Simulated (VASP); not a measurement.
# ZnSnN2 in VASP: notebook

The runs below take ZnSnN2 through single point, with r2SCAN.

All numbers are computed with VASP 6.6.1; they aren't measurements. Logs are shortened: lines on timing, memory, paths and dates and some standing lists are left out, and cuts for length are marked.

## 1. The cell of the first run

The structure is trigonal, space group R-3m (No. 166). The conventional cell has a = 3.104 Å, b = 3.104 Å, c = 15.597 Å, α = 90.00°, β = 90.00°, γ = 120.00°. Zn (site symmetry -3m) has 6 N at 2.24 Å and 6 Zn at 3.10 Å and 6 Sn at 3.16 Å within 3.2 Å. Within 2.9 Å of Sn (site symmetry -3m) lie 6 N at 2.18 Å. Within 2.9 Å of N (site symmetry 3m) lie 3 Sn at 2.18 Å and 3 Zn at 2.24 Å.

## 2. Single point, r2SCAN (epitaxial xy strain -2.0%)

POSCAR

```
ZnSnN2
1.0
    1.5520134288      0.8960553709      5.1990073128
   -1.5520134288      0.8960553709      5.1990073128
    0.0000000000     -1.7921107418      5.1990073128
Zn Sn N
1 1 2
Direct
    1.0000000000      0.0000000000      0.0000000000
    0.5000000000      0.5000000000      0.5000000000
    0.2467142932      0.2467142932      0.2467142932
    0.7532857068      0.7532857068      0.7532857068
```

INCAR.step1

```
PREC     = Accurate       # precision mode
ENCUT    = 520            # plane-wave cutoff, eV
ISMEAR   = 0              # smearing method
SIGMA    = 0.01           # smearing width, eV
LREAL    = False          # projectors in reciprocal space
LASPH    = True           # aspherical terms in the spheres
NELM     = 80             # most SCF steps
NBANDS   = 26             # bands
GGA      = PE             # functional
ALGO     = Normal         # electronic algorithm
EDIFF    = 1E-4           # SCF threshold, eV
LWAVE    = True           # write WAVECAR
LCHARG   = False          # write CHGCAR
```

INCAR.step2

```
PREC     = Accurate       # precision mode
ENCUT    = 520            # plane-wave cutoff, eV
EDIFF    = 1E-6           # SCF threshold, eV
ISMEAR   = 0              # smearing method
SIGMA    = 0.01           # smearing width, eV
LREAL    = False          # projectors in reciprocal space
LASPH    = True           # aspherical terms in the spheres
NELM     = 80             # most SCF steps
ALGO     = Normal         # electronic algorithm
ISIF     = 2              # what is computed and relaxed
LWAVE    = False          # write WAVECAR
LCHARG   = False          # write CHGCAR
METAGGA  = R2SCAN         # meta-GGA
LMIXTAU  = True         
NBANDS   = 26             # bands
ISTART   = 1
```

KPOINTS

```
Automatic mesh
0
Gamma
  10 10 10
```

Potentials or basis: VASP PAW PBE potentials, release 64 (Zn, Sn_d, N).

Command:

```console
$ cat potpaw_PBE.64/Zn/POTCAR potpaw_PBE.64/Sn_d/POTCAR potpaw_PBE.64/N/POTCAR > POTCAR
$ cp INCAR.step1 INCAR
$ mpirun -np 1 vasp_std > vasp.out
$ cp INCAR.step2 INCAR
$ mpirun -np 1 vasp_std > vasp.out
```

OUTCAR:

```text
PREC = Accurate
   ENCUT = 520
   EDIFF = 1E-6
   ISMEAR = 0
   LREAL = False
   LASPH = True
   NELM = 80
   ISIF = 2
   METAGGA = R2SCAN
   ISTART = 1

 ion  position               nearest neighbor table
   1  0.000  0.000  0.000-   4 2.24   3 2.24   4 2.24   4 2.24   3 2.24   3 2.24   2 3.16   2 3.16
                             2 3.16   2 3.16   2 3.16   2 3.16
   2  0.500  0.500  0.500-   3 2.18   4 2.18   3 2.18   3 2.18   4 2.18   4 2.18   1 3.16   1 3.16
                             1 3.16   1 3.16   1 3.16   1 3.16
   3  0.247  0.247  0.247-   2 2.18   2 2.18   2 2.18   1 2.24   1 2.24   1 2.24
   4  0.753  0.753  0.753-   2 2.18   2 2.18   2 2.18   1 2.24   1 2.24   1 2.24

  LATTYP: Found a trigonal (rhomboedric) cell.
 ALAT       =     5.4992124845
 COS(alpha) =     0.8406984713

  Lattice vectors:

 A1 = (   1.5520134288,   0.8960553709,   5.1990073128)
 A2 = (  -1.5520134288,   0.8960553709,   5.1990073128)
 A3 = (   0.0000000000,  -1.7921107418,   5.1990073128)

Analysis of symmetry for initial positions (statically):
=====================================================================
 Subroutine PRICEL returns:
 Original cell was already a primitive cell.

 Routine SETGRP: Setting up the symmetry group for a
 trigonal (rhombohedral) supercell.

 Subroutine GETGRP returns: Found 12 space group operations
 (whereof 12 operations were pure point group operations)
 out of a pool of 12 trial point group operations.

The static configuration has the point symmetry D_3d.

Analysis of symmetry for dynamics (positions and initial velocities):
=====================================================================
 Subroutine PRICEL returns:
 Original cell was already a primitive cell.

 Routine SETGRP: Setting up the symmetry group for a
 trigonal (rhombohedral) supercell.

 Subroutine GETGRP returns: Found 12 space group operations
 (whereof 12 operations were pure point group operations)
 out of a pool of 12 trial point group operations.

The dynamic configuration has the point symmetry D_3d.

 Subroutine INISYM returns: Found 12 space group operations
 (whereof 12 operations are pure point group operations),
 and found     1 'primitive' translations

----------------------------------------------------------------------------------------

                                     Primitive cell

  volume of cell :      43.3812

  direct lattice vectors                    reciprocal lattice vectors
     1.552013429  0.896055371  5.199007313     0.322162161  0.186000410  0.064114804
    -1.552013429  0.896055371  5.199007313    -0.322162161  0.186000410  0.064114804
     0.000000000 -1.792110742  5.199007313     0.000000000 -0.372000821  0.064114804

  length of vectors
     5.499212484  5.499212484  5.499212484     0.377485521  0.377485521  0.377485521

  position of ions in fractional coordinates (direct lattice)
     0.000000000  0.000000000  0.000000000
     0.500000000  0.500000000  0.500000000
     0.246714293  0.246714293  0.246714293
     0.753285707  0.753285707  0.753285707

  ion indices of the primitive-cell ions
   primitive index   ion index
                 1           1
                 2           2
                 3           3
                 4           4

----------------------------------------------------------------------------------------

 KPOINTS: Automatic mesh

Automatic generation of k-mesh.
 Grid dimensions read from file:
 generate k-points for:   10   10   10

 Generating k-lattice:

  Cartesian coordinates                     Fractional coordinates (reciprocal lattice)
     0.032216216  0.018600041  0.006411480     0.100000000 -0.000000000  0.000000000
    -0.032216216  0.018600041  0.006411480    -0.000000000  0.100000000  0.000000000
     0.000000000 -0.037200082  0.006411480     0.000000000  0.000000000  0.100000000

  Length of vectors
     0.037748552  0.037748552  0.037748552

  Shift w.r.t. Gamma in fractional coordinates (k-lattice)
     0.000000000  0.000000000  0.000000000

 Subroutine IBZKPT returns following result:
 ===========================================

 Found    116 irreducible k-points:

 Following reciprocal coordinates:
            Coordinates               Weight
  0.000000  0.000000  0.000000      1.000000
  0.100000 -0.000000  0.000000      6.000000
  0.200000 -0.000000  0.000000      6.000000
  0.300000  0.000000  0.000000      6.000000
  0.400000  0.000000 -0.000000      6.000000
  0.500000 -0.000000  0.000000      3.000000
[... 16 lines left out ...]
  0.300000  0.300000  0.000000      6.000000
  0.400000  0.300000  0.000000     12.000000
 [... further k-points ...]
   k-points           NKPTS =    116   k-points in BZ     NKDIM =    116   number of bands    NBANDS=     26
   number of dos      NEDOS =    301   number of ions     NIONS =      4
   total plane-waves  NPLWV =  74088
   dimension x,y,z NGX =    42 NGY =   42 NGZ =   42
   dimension x,y,z NGXF=    84 NGYF=   84 NGZF=   84
   ions per type =               1   1   2
   NGX,Y,Z   is equivalent  to a cutoff of  12.70, 12.70, 12.70 a.u.
   NGXF,Y,Z  is equivalent  to a cutoff of  25.39, 25.39, 25.39 a.u.
 SYSTEM =  unknown system
   PREC   = accura    normal or accurate (medium, high low for compatibility)
   ISTART =      1    job   : 0-new  1-cont  2-samecut
   ICHARG =      0    charge: 1-file 2-atom 10-const
   ISPIN  =      1    spin polarized calculation?
   LNONCOLLINEAR =      F non collinear calculations
   LSORBIT =      F    spin-orbit coupling
   LASPH  =      T    aspherical Exc in radial PAW
   ENCUT  =  520.0 eV  38.22 Ry    6.18 a.u.  10.22 10.22 10.22*2*pi/ulx,y,z
   NELM   =     80;   NELMIN=  2; NELMDL=  0     # of ELM steps
   EDIFF  = 0.1E-05   stopping-criterion for ELM
   LREAL  =      F    real-space projection
[... 7 lines left out ...]
   TEBEG  =    0.0;   TEEND  =   0.0 temperature during run
   PSTRESS=    0.0 pullay stress
   NELECT =      36.0000    total number of electrons
   NUPDOWN=      -1.0000    fix difference up-down
   EMIN   =  10.00;   EMAX   =-10.00  energy-range for DOS
   EFERMI =   0.00;   METHOD = LEGACY
   ISMEAR =     0;   SIGMA  =   0.01  broadening in eV -4-tet -1-fermi 0-gaus
   EFERMI_NEDOS =   21; number of points for ismear=-14 and -15
   IALGO  =     38    algorithm
   IMIX   =      4    mixing-type and parameters
     AMIX     =   0.40;   BMIX     =  1.00
     AMIX_MAG =   1.60;   BMIX_MAG =  1.00
  volume/ion in A,a.u.               =      10.85        73.19
  Fermi-wavevector in a.u.,A,eV,Ry     =   1.538420  2.907193 32.201411  2.366737
  Thomas-Fermi vector in A             =   2.644791
   LORBIT       =      0    0 simple, 1 ext, 2 COOP (PROOUT), +10 PAW based schemes
   METAGGA = R2SCAN    functional components
   LHFCALC =     F    Hartree Fock is set to
   AEXX    =    0.0000 exact exchange contribution
   IVDW    =     0    specifies the selected vdW correction
   LEPSILON=     F    determine dielectric tensor
   LRPA    =     F    only Hartree local field effects (RPA)
 non-spin polarized calculation
 Gauss-broadening in eV      SIGMA  =   0.01
  energy-cutoff  :      520.00
  volume of cell :       43.38
 maximum number of plane-waves:      1184
 NGX is ok and might be reduce to    42
   NGX = 21   NGY = 21   NGZ = 21

 number of electron      36.0000005 magnetization

 Free energy of the ion-electron system (eV)
  ---------------------------------------------------
  ext. energy  EPLUGINS =         0.00000000
  ---------------------------------------------------
  free energy    TOTEN  =       -51.29051671 eV

  energy without entropy =      -51.29051671  energy(sigma->0) =      -51.29051671

 E-fermi :   7.7963     XC(G=0): -13.3895

 val. band max:        7.7525140003   @ k =  -0.2000   0.2000   0.0000
 cond. band min:       9.2534841529   @ k =   0.5000   0.5000   0.0000
 fundamental gap:      1.5009701526
 Fermi energy:         7.7962942641

 k-point     1 :       0.0000    0.0000    0.0000
  band No.  band energies     occupation
      1     -13.9128      2.00000
      2     -13.9128      2.00000
      3     -13.8651      2.00000
      4     -13.6508      2.00000
      5     -13.6508      2.00000
      6      -9.9326      2.00000
[... 18 lines left out ...]
     25      22.2555      0.00000
     26      22.7813      0.00000

 k-point     2 :       0.1000   -0.0000    0.0000
  band No.  band energies     occupation
      1     -13.9440      2.00000
      2     -13.8824      2.00000
      3     -13.8396      2.00000
      4     -13.6854      2.00000
      5     -13.6556      2.00000
      6      -9.7695      2.00000
[... 18 lines left out ...]
     25      21.8851      0.00000
     26      22.1267      0.00000

 k-point     3 :       0.2000   -0.0000    0.0000
  band No.  band energies     occupation
      1     -14.0429      2.00000
      2     -13.8063      2.00000
      3     -13.7861      2.00000
      4     -13.7420      2.00000
      5     -13.6637      2.00000
      6      -9.2847      2.00000
[... 18 lines left out ...]
     25      19.5735      0.00000
     26      21.3219      0.00000

 k-point     4 :       0.3000    0.0000    0.0000
  band No.  band energies     occupation
      1     -14.1787      2.00000
      2     -13.8344      2.00000
      3     -13.7444      2.00000
      4     -13.6776      2.00000
      5     -13.6394      2.00000
      6      -8.5248      2.00000
[... 18 lines left out ...]
     25      19.0534      0.00000
     26      21.0584      0.00000

 k-point     5 :       0.4000    0.0000   -0.0000
  band No.  band energies     occupation
      1     -14.2901      2.00000
      2     -13.8787      2.00000
      3     -13.7400      2.00000
      4     -13.6141      2.00000
      5     -13.5721      2.00000
      6      -7.6619      2.00000
[... 18 lines left out ...]
     25      19.0611      0.00000
     26      21.0967      0.00000

 k-point     6 :       0.5000   -0.0000    0.0000
  band No.  band energies     occupation
      1     -14.3321      2.00000
      2     -13.8947      2.00000
      3     -13.7431      2.00000
      4     -13.5904      2.00000
      5     -13.5412      2.00000
      6      -7.1900      2.00000
[... 427 lines left out ...]
 k-point    21 :      -0.3000    0.2000   -0.0000
  band No.  band energies     occupation
      1     -14.1901      2.00000
      2     -13.8677      2.00000
      3     -13.8149      2.00000
      4     -13.6801      2.00000
      5     -13.5781      2.00000
      6      -7.2619      2.00000
[... 18 lines left out ...]
     25      18.6133      0.00000
     26      19.0021      0.00000

 k-point    22 :      -0.2000    0.2000    0.0000
  band No.  band energies     occupation
      1     -14.1499      2.00000
      2     -13.8386      2.00000
      3     -13.8062      2.00000
      4     -13.7146      2.00000
      5     -13.5926      2.00000
      6      -8.1092      2.00000
[... 18 lines left out ...]
     25      18.5635      0.00000
     26      19.3954      0.00000

 k-point    23 :       0.3000    0.3000    0.0000
  band No.  band energies     occupation
      1     -14.1792      2.00000
      2     -13.8345      2.00000
      3     -13.7442      2.00000
      4     -13.6775      2.00000
      5     -13.6395      2.00000
      6      -8.4796      2.00000
[... 18 lines left out ...]
     25      18.8336      0.00000
     26      21.2898      0.00000

 k-point    24 :       0.4000    0.3000    0.0000
  band No.  band energies     occupation
      1     -14.2168      2.00000
      2     -13.8476      2.00000
      3     -13.7749      2.00000
      4     -13.6690      2.00000
      5     -13.5898      2.00000
      6      -7.9211      2.00000
[... 18 lines left out ...]
     25      18.6604      0.00000
     26      20.7119      0.00000

 [... further k-points ...]

------------------------ aborting loop because EDIFF is reached ----------------------------------------

  FORCE on cell =-STRESS in cart. coord.  units (eV):
  Direction    XX          YY          ZZ          XY          YZ          ZX
  --------------------------------------------------------------------------------------
  -------------------------------------------------------------------------------------
  Total        3.0881063      3.0881063      0.2717654      0.0000000      0.0000000     -0.0000000
  in kB      114.0514544    114.0514544     10.0369746      0.0000000      0.0000000     -0.0000000
  external PRESSURE =      79.3799611 kB  Pullay stress =       0.0000000 kB

 VOLUME and BASIS-vectors are now :
 -----------------------------------------------------------------------------
  energy-cutoff  :      520.00
  volume of cell :       43.38
      direct lattice vectors                 reciprocal lattice vectors
     1.552013429  0.896055371  5.199007313     0.322162161  0.186000410  0.064114804
    -1.552013429  0.896055371  5.199007313    -0.322162161  0.186000410  0.064114804
     0.000000000 -1.792110742  5.199007313     0.000000000 -0.372000821  0.064114804

 POSITION                                       TOTAL-FORCE (eV/Angst)
 -----------------------------------------------------------------------------------
      0.00000      0.00000      0.00000         0.000000      0.000000      0.000000
      0.00000      0.00000      7.79851        -0.000000      0.000000      0.000000
      0.00000      0.00000      3.84801         0.000000      0.000000      0.017933
      0.00000      0.00000     11.74901         0.000000     -0.000000     -0.017933
 -----------------------------------------------------------------------------------
    total drift:                               -0.000000      0.000000      0.000000

  FREE ENERGIE OF THE ION-ELECTRON SYSTEM (eV)
  ---------------------------------------------------
  free  energy   TOTEN  =       -51.2905167059 eV

  energy  without entropy=      -51.2905167059  energy(sigma->0) =      -51.29051671
```

Run time: 8.8 min. Hardware: 1 thread of Intel Xeon 6975P-C (Granite Rapids), shared host; peak memory 0.36 GiB.

Results:

```
Free energy            : -51.2905 eV
Pressure               : 7.9 GPa
Largest force          : 0.018 eV/Å
Band gap on the k mesh : 1.50 eV (least direct gap 1.54 eV)
```

Forces in eV/Å, atoms in the order of the input:
```
Zn   0.000  0.000  0.000
Sn   0.000  0.000  0.000
N    0.000  0.000  0.018
N    0.000  0.000 -0.018
```

Stress tensor (GPa, compression positive):
```
11.41  0.00  0.00
 0.00 11.41  0.00
 0.00  0.00  1.00
```

Levels at points of the mesh, in eV from the valence-band top:
```
           k point  band 15  band 16  band 17  band 18  band 19  band 20  band 21  band 22
(0.00, 0.00, 0.00)    -0.93    -0.93    -0.04    -0.04     1.56     4.50     9.29     9.64
(0.50, 0.00, 0.00)    -2.82    -2.71    -2.08    -1.28     3.93     5.14     7.57     8.55
(0.50, 0.50, 0.00)    -3.15    -3.14    -0.04    -0.04     1.50     4.30     8.35     9.41
(0.50, 0.50, 0.50)    -0.53    -0.53    -0.46    -0.46     4.07     4.75     8.47    10.62
```

Caveat: the cell differs from its parent crystal (epitaxial xy strain -2.0%); the stress differs along the axes, from 1 to 11 GPa; the PAW data sets were made with another functional, which shifts forces and pressure a little; spin-orbit coupling is left out, which moves the levels of the heavy elements. A k mesh can miss the band edges.

[end of part 1 of 3]
